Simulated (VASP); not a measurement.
A run of VASP 6.6.1 is set up as follows.

INCAR

```
SYSTEM = Zn3BiO
  PREC = Accurate
  ENCUT = 600
  EDIFF = 1E-6
  ISMEAR = 0
  SIGMA = 0.1
  LREAL = .FALSE.
  LASPH = .TRUE.
  NELM = 80
  ALGO = Normal
  ISIF = 3
  LWAVE = .FALSE.
  LCHARG = .FALSE.
  GGA = PE
  IBRION = 2
  NSW = 90
  EDIFFG = -0.04
```

The input KPOINTS:

```
Automatic mesh
0
G
  4 4 4
  0 0 0
```

Contents of POSCAR:

```
Zn3BiO
1.0
    4.2845239100      0.0000000000      0.0000000000
    0.0000000000      4.2845239100      0.0000000000
    0.0000000000      0.0000000000      4.2845239100
Zn Bi O
3 1 1
Direct
    0.0000000000      0.5000000000      0.5000000000
    0.5000000000      0.0000000000      0.5000000000
    0.5000000000      0.5000000000      0.0000000000
    0.0000000000      0.0000000000      0.0000000000
    0.5000000000      0.5000000000      0.5000000000
```

Potentials or basis: VASP PAW PBE potentials, release 64 (Zn, Bi_d, O).

Command:

```console
$ cat potpaw_PBE.64/Zn/POTCAR potpaw_PBE.64/Bi_d/POTCAR potpaw_PBE.64/O/POTCAR > POTCAR
$ mpirun -np 1 vasp_std > vasp.out
```

Estimate the relaxed volume.

17.45 Å³/atom.

Predict the relaxed cell.

a = 4.435 Å, b = 4.435 Å, c = 4.435 Å, α = 90.00°, β = 90.00°, γ = 90.00°.

Estimate the space group after relaxing (to 0.1 Å).

Pm-3m (No. 221).

The path:
| step | energy change (eV) | largest force (eV/Å) | pressure (GPa) | volume (Å³) |
| --- | --- | --- | --- | --- |
| 1 | 0.0000 | 0.0000 | 8.98 | 78.65 |
| 2 | -0.2117 | 0.0000 | -1.31 | 89.12 |
| 3 | -0.2192 | 0.0000 | 0.02 | 87.26 |

Caveat: the k points lie up to 0.35 Å⁻¹ apart in the final cell, too coarse for converged energies and pressures of a metal.

Timing: the PBE cell relaxation behind this (5 atoms in its input) took 51 s of wall time on one MPI rank of Intel Xeon 8481C. The host was shared, so the time is rough.
